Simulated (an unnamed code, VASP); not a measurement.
KTaO3: VASP beside the unnamed code

```
K Ta O
1.0
     4.03003    0.00000    0.00000
     0.00000    4.03003    0.00000
     0.00000    0.00000    3.97631
K Ta O
1 1 3
Direct
  0.00000 0.00000 0.00000
  0.50000 0.50000 0.50000
  0.50000 0.50000 0.00000
  0.50000 0.00000 0.50000
  0.00000 0.50000 0.50000
```

Change from the starting cell: epitaxial_xy strain +1.0%.

Alike in both runs: task single point; functional r2SCAN; k mesh 6 × 6 × 6; non-collinear spin, spin-orbit coupling.

|  | VASP | unnamed code |
| --- | --- | --- |
| version | VASP 6.6.1 | unnamed code |
| potentials or method | VASP PAW PBE potentials, release 64 (K_sv, Ta_pv, O) | plane waves, PAW |
| plane-wave cutoff (eV) | 520 | 500 |
| occupations | gaussian, width 0.01 eV | fixed |
| valence electrons in the cell | 38 | 40 |

```tsv
	VASP	unnamed code	unnamed code less VASP
pressure (GPa)	-2.2	-3.4	-1.24
traceless stress, the component that is largest in VASP (GPa)	3.28	3.21	-0.071
```

VASP's potentials were made for PBE, not for r2SCAN. VASP's potentials hold 38 valence electrons a cell and the unnamed code's 40, so a difference there can come from the potentials and not from the codes.

Cost of the runs:

- unnamed code: 8.8 s of wall time on 1 NVIDIA H100 GPU, with 2 threads of an AMD EPYC 7R13 (Zen 3).

Each time is that of a single run on a shared host, so it is rough. A run may also have computed things that aren't shown. The unnamed code was a development build.
